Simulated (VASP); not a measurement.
Runs of VASP 6.6.1 on Cr. The structure is that of space group P6_3/mmc (No. 194), or close to it. The cells are those of the table. 

```tsv
cell	k mesh	gap on the mesh (eV)	pressure (GPa)
a = 2.414, b = 2.414, c = 8.485 Å, angles 90.0, 90.0, 120.0°, 4 atoms	19 × 19 × 5	none	36.6
a = 2.553, b = 2.553, c = 8.971 Å, angles 90.0, 90.0, 120.0°, 4 atoms	19 × 19 × 5	none	(a)
a = 2.485, b = 2.485, c = 8.735 Å, angles 90.0, 90.0, 120.0°, 4 atoms	19 × 19 × 5	none	9.5
a = 2.450, b = 2.450, c = 8.611 Å, angles 90.0, 90.0, 120.0°, 4 atoms	19 × 19 × 5	none	21.6
a = 2.520, b = 2.520, c = 8.854 Å, angles 90.0, 90.0, 120.0°, 4 atoms	14 × 14 × 4	none	(b)
a = 2.520, b = 2.520, c = 8.854 Å, angles 90.0, 90.0, 120.0°, 4 atoms	19 × 19 × 5	none	-0.4
```

Alike in all rows: task single point; level RPBE; potentials or basis VASP PAW PBE potentials, release 64 (Cr_pv); no spin polarisation; cutoff (eV) 520; smearing fermi-dirac 0.1 eV.

Question: Estimate the missing entries.

Answer: (a) -8.3; (b) -0.3.

Caveats: the PAW data sets were made with another functional, which shifts forces and pressure a little; the run has no spin polarisation.

A gap of «none» marks levels without a gap at the run's occupations.

Run times: 6 timed runs behind this (RPBE single point; inputs of 4 atoms) needed 57 s to 2 min of wall time each (median 76 s), on one MPI rank of AMD EPYC 9R45 (Zen 5). Launch command: `mpirun -np 1 vasp_std > vasp.out`. The hosts were shared with other jobs, which can slow a run.
